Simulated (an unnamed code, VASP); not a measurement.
**Cd3TeSe2: VASP beside the unnamed code**

The input INCAR:

```
PREC = Accurate
ENCUT = 600
EDIFF = 1E-6
ISMEAR = 0
SIGMA = 0.1
LREAL = F
LASPH = T
NELM = 60
ALGO = Normal
ISIF = 3
LWAVE = F
LCHARG = F
GGA = PE
IBRION = 2
NSW = 90
EDIFFG = -0.04
```

Contents of KPOINTS:

```
regular mesh
0
Gamma
  6 6 1
```

Contents of POSCAR:

```
Cd3TeSe2
1.0
    4.2452305300      0.0000000000      0.0000000000
   -2.1226152700      3.6764774900      0.0000000000
    0.0000000000      0.0000000000     20.8971839900
Cd Te Se
6 2 4
Direct
    0.3333333300      0.6666666700      0.0001215200
    0.3333333300      0.6666666700      0.3334548500
    0.3333333300      0.6666666700      0.6667881900
    0.6666666700      0.3333333300      0.1667881900
    0.6666666700      0.3333333300      0.5001215200
    0.6666666700      0.3333333300      0.8334548500
    0.3333333300      0.6666666700      0.4582118100
    0.6666666700      0.3333333300      0.9582118100
    0.3333333300      0.6666666700      0.1248784800
    0.3333333300      0.6666666700      0.7915451400
    0.6666666700      0.3333333300      0.2915451400
    0.6666666700      0.3333333300      0.6248784800
```

Input for the unnamed code:

```yaml
crystal:
  lattice:
    - [4.24523053, 0.0, 0.0]
    - [-2.12261527, 3.67647749, 0.0]
    - [0.0, 0.0, 20.89718399]
  atoms:
    - { symbol: Cd, position: [0.33333333, 0.66666667, 0.00012152] }
    - { symbol: Cd, position: [0.33333333, 0.66666667, 0.33345485] }
    - { symbol: Cd, position: [0.33333333, 0.66666667, 0.66678819] }
    - { symbol: Cd, position: [0.66666667, 0.33333333, 0.16678819] }
    - { symbol: Cd, position: [0.66666667, 0.33333333, 0.50012152] }
    - { symbol: Cd, position: [0.66666667, 0.33333333, 0.83345485] }
    - { symbol: Te, position: [0.33333333, 0.66666667, 0.45821181] }
    - { symbol: Te, position: [0.66666667, 0.33333333, 0.95821181] }
    - { symbol: Se, position: [0.33333333, 0.66666667, 0.12487848] }
    - { symbol: Se, position: [0.33333333, 0.66666667, 0.79154514] }
    - { symbol: Se, position: [0.66666667, 0.33333333, 0.29154514] }
    - { symbol: Se, position: [0.66666667, 0.33333333, 0.62487848] }
basis:
  ecutwfc: 420
kpoints:
  mp_grid: { grid: [6, 6, 1] }
hamiltonian:
  xc: pbe
scf:
  occupations: { method: gaussian, width: 0.1 }
  lower_state_search: "off"
output:
  forces: true
  stress: true
  eigenvalues: true
relax:
  adjacent_minimum: "off"
  f_tol: 0.04
  max_steps: 70
  cell: { stress_tol: 0.4 }
```

Alike in both runs: task relaxation of cell and atoms; functional PBE; k mesh 6 × 6 × 1; occupations gaussian, width 0.1 eV; no spin polarisation.

|  | VASP | unnamed code |
| --- | --- | --- |
| version | VASP 6.6.1 | unnamed code |
| potentials or method | VASP PAW PBE potentials, release 64 (Cd, Te, Se) | scalar-relativistic, plane waves, PAW |
| plane-wave cutoff (eV) | 600 | 420 |
| valence electrons in the cell | 108 | 216 |

|  | VASP | unnamed code | unnamed code less VASP |
| --- | --- | --- | --- |
| gap on the k mesh at the Fermi level, each at its own relaxed structure (eV) | 0.12 | 0.13 | +0.012 |
| relaxed volume (Å³/atom) | 31.96 | 31.72 | -0.245 |
| relaxed length of the cell vector where the two differ most in proportion (Å) | 4.486 | 4.474 | -0.0128 |

VASP's potentials hold 108 valence electrons a cell and the unnamed code's 216, so a difference there can come from the potentials and not from the codes.

Neither program's run includes spin-orbit coupling. Noted on VASP's run: the volume moved by over 15 %.

Run times:

|  | VASP | unnamed code |
| --- | --- | --- |
| wall time | not given | 109 s |
| run on | 1 core | 1 thread |
| processor | AMD EPYC 7R13 | AMD EPYC 7R43 (Zen 3) |
| launch command | `mpirun -np 1 vasp_std > vasp.out` | `dft run input.yaml --threads 1 --pin off --max-ram 2560MiB --backend cpu --events-out ev --progress --plain --runs-dir out` |

Each run was timed once on a shared host, so it is rough. The unnamed code's time covers its whole relaxation, of 4 steps. The unnamed code was a development build.
